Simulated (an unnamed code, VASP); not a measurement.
**One calculation of PtS2, two programs**

```
Pt S
1.0
     3.47087    0.00000    0.00000
    -1.73543    3.00586    0.00000
     0.00000    0.00000    4.93594
Pt S
1 2
Direct
  0.00000 0.00000 0.00000
  0.66667 0.33333 0.77300
  0.33333 0.66667 0.22700
```

Alike in both runs: task single point; functional r2SCAN; k mesh 9 × 9 × 5; occupations fermi-dirac, width 0.05 eV; no spin polarisation.

|  | VASP | unnamed code |
| --- | --- | --- |
| version | VASP 6.6.1 | unnamed code |
| potentials or method | VASP PAW PBE potentials, release 64 (Pt, S) | unnamed-code PAW |
| plane-wave cutoff (eV) | 550 | 500 |
| valence electrons in the cell | 22 | 30 |

```tsv
	VASP	unnamed code	unnamed code less VASP
gap on the k mesh at the Fermi level (eV)	1.27	1.27	-0.003
least direct gap on the mesh (eV)	1.33	1.33	+0.003
pressure (GPa)	21.9	21.9	+0.04
traceless stress, the component that is largest in VASP (GPa)	-3.61	-3.56	+0.045
rms of the force components (eV/Å)	1.074	1.076	+0.0028
```

VASP's potentials were made for PBE, not for r2SCAN. Atom by atom the forces differ by 0.003 eV/Å (rms over components). The functional is the same, so the differences come from potentials, cutoffs and numerics. VASP's potentials hold 22 valence electrons a cell and the unnamed code's 30, so a difference there can come from the potentials and not from the codes.

Neither program's run includes spin-orbit coupling. Noted on the unnamed code's run: odd divisions of the mesh miss points on the zone boundary, where band edges often lie, so the gap on the mesh can be too wide.

Run times:

|  | VASP | unnamed code |
| --- | --- | --- |
| wall time | not given | 3.6 s |
| run on | 1 core | 1 thread |
| processor | Intel Xeon Platinum 8259CL (Skylake/Cascade Lake) | Intel Xeon at 2.3 GHz |
| launch command | `mpirun -np 1 vasp_std > vasp.out` | `dft run input.yaml --threads 1 --pin off --max-ram 3584MiB --backend cpu --events-out ev --progress --plain --runs-dir out` |

Each run was timed once on a shared host, so it is rough. A run may also have computed things that aren't shown. The unnamed code was a development build.
